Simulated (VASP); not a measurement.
The system is NbN.

```
CELL_PARAMETERS angstrom
0.00000 2.19500 2.19500
2.19500 0.00000 2.19500
2.19500 2.19500 0.00000
ATOMIC_POSITIONS crystal
Nb 0.00000 0.00000 0.00000
N 0.50000 0.50000 0.50000
```

| Property | Result |
| --- | --- |
| Program | VASP 6.6.1 |
| Task | relaxation of cell and atoms |
| Functional | PBE |
| Potentials or basis | VASP PAW PBE potentials, release 64 (Nb_sv, N) |
| Cutoff | 600 eV |
| k mesh | 16 × 16 × 16 |
| Occupations | gaussian, width 0.1 eV |
| Spin | no spin polarisation |

At the start: pressure 6.2 GPa; volume 10.58 Å³/atom.

Question: How do energy, volume and symmetry change on relaxing?

Answer: Over 16 steps the energy falls by 3.9 meV/atom and the volume is 10.78 Å³/atom (+1.9 %); space group Fm-3m (No. 225, to 0.1 Å) before and after.

The path:
| step | energy change (eV) | largest force (eV/Å) | pressure (GPa) | volume (Å³) |
| --- | --- | --- | --- | --- |
| 1 | 0.0000 | 0.0000 | 6.21 | 21.15 |
| 2 | 0.0233 | 0.0000 | -11.10 | 22.43 |
| 3 | -0.0078 | 0.0000 | -0.07 | 21.57 |
| 4 | -0.0078 | 0.0000 | 0.05 | 21.56 |
| 5 | -0.0078 | 0.0000 | 0.05 | 21.56 |
| 6 | -0.0078 | 0.0000 | 0.04 | 21.56 |
| 7 | -0.0078 | 0.0000 | 0.04 | 21.56 |
| 8 | -0.0078 | 0.0000 | 0.04 | 21.56 |
| 9 | -0.0078 | 0.0000 | 0.04 | 21.56 |
| 10 | -0.0078 | 0.0000 | 0.04 | 21.56 |
| 11 | -0.0078 | 0.0000 | 0.04 | 21.56 |
| 12 | -0.0078 | 0.0000 | 0.04 | 21.56 |
| 13 | -0.0078 | 0.0000 | 0.04 | 21.56 |
| 14 | -0.0078 | 0.0000 | 0.04 | 21.56 |
| 15 | -0.0078 | 0.0000 | 0.03 | 21.56 |
| 16 | -0.0078 | 0.0000 | 0.03 | 21.56 |

Final structure:
```
Nb N
1.0
     0.00000    2.20915    2.20915
     2.20915    0.00000    2.20915
     2.20915    2.20915    0.00000
Nb N
1 1
Direct
  0.00000 0.00000 0.00000
  0.50000 0.50000 0.50000
```

Caveat: the highest band is partly filled, so the run has too few bands.

Time and hardware: the PBE cell relaxation behind this (2 atoms in its input) took 5.5 min of wall time on one MPI rank of Intel Xeon 8259CL. Command: `mpirun -np 1 vasp_std > vasp.out`. The host was shared with other jobs, which can slow a run.
